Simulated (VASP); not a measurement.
Set up this calculation in VASP 6.6.1, as the native input.

* Task: single point
* Functional: PBE
* Potentials or basis: VASP PAW PBE potentials, release 64 (Si, B)
* Cutoff: 500 eV
* k mesh: 6 × 6 × 4
* Occupations: gaussian, width 0.1 eV
* Spin: no spin polarisation
* Dipole correction: no
* Further INCAR settings: ALGO = Normal; EDIFF = 1e-06; NBANDS = 16

The structure of Si2B3 lies in POSCAR:

```
Si2B3
1.0
    3.1624208930     -0.0206840467      0.0017022090
   -1.3733210283      3.0315529881      0.0081136164
   -0.2092168408     -0.9043009720      5.5604857542
Si B
2 3
Direct
    0.0339231774      0.1439052501      0.3314175215
    0.9161893730      0.7600597076      0.7870706622
    0.2427913214      0.4145449911      0.9508400631
    0.7825264811      0.5143416360      0.1189978631
    0.6935696572      0.5051484355      0.4366728500
```

These files were run (other wordings do the same):

INCAR

```
SYSTEM = Si2B3
PREC     = Accurate       ! precision mode
ENCUT    = 500            ! plane-wave cutoff, eV
EDIFF    = 1E-6           ! SCF threshold, eV
ISMEAR   = 0              ! smearing method
SIGMA    = 0.1            ! smearing width, eV
LREAL    = .FALSE.        ! projectors in reciprocal space
LASPH    = .TRUE.         ! aspherical terms in the spheres
NELM     = 120            ! most SCF steps
ALGO     = Normal         ! electronic algorithm
ISIF     = 2              ! what is computed and relaxed
LWAVE    = .FALSE.        ! write WAVECAR
LCHARG   = .FALSE.        ! write CHGCAR
GGA      = PE             ! functional
NBANDS   = 16             ! bands
GGA_COMPAT= .FALSE.
```

KPOINTS

```
regular mesh
0
G
  6 6 4
  0 0 0
```

Potentials or basis: VASP PAW PBE potentials, release 64 (Si, B).

Command:

```bash
$ cat potpaw_PBE.64/Si/POTCAR potpaw_PBE.64/B/POTCAR > POTCAR
$ mpirun -np 1 vasp_std > vasp.out
```

It gave:

```yaml
Pressure: -0.1 GPa
Largest_force: 0.020 eV/Å
Band_gap_on_the_k_mesh: zero (an odd number of electrons rules out a gap without spin polarisation)
```

Caveat: the k points lie up to 0.37 Å⁻¹ apart, too coarse for converged energies and pressures of a metal; an odd number of electrons without spin polarisation forces a metal; a magnetic or distorted state may lie lower.

Run time: 37 s on 1 thread of Intel Xeon 8481C, on a shared host, peak memory 0.19 GiB.
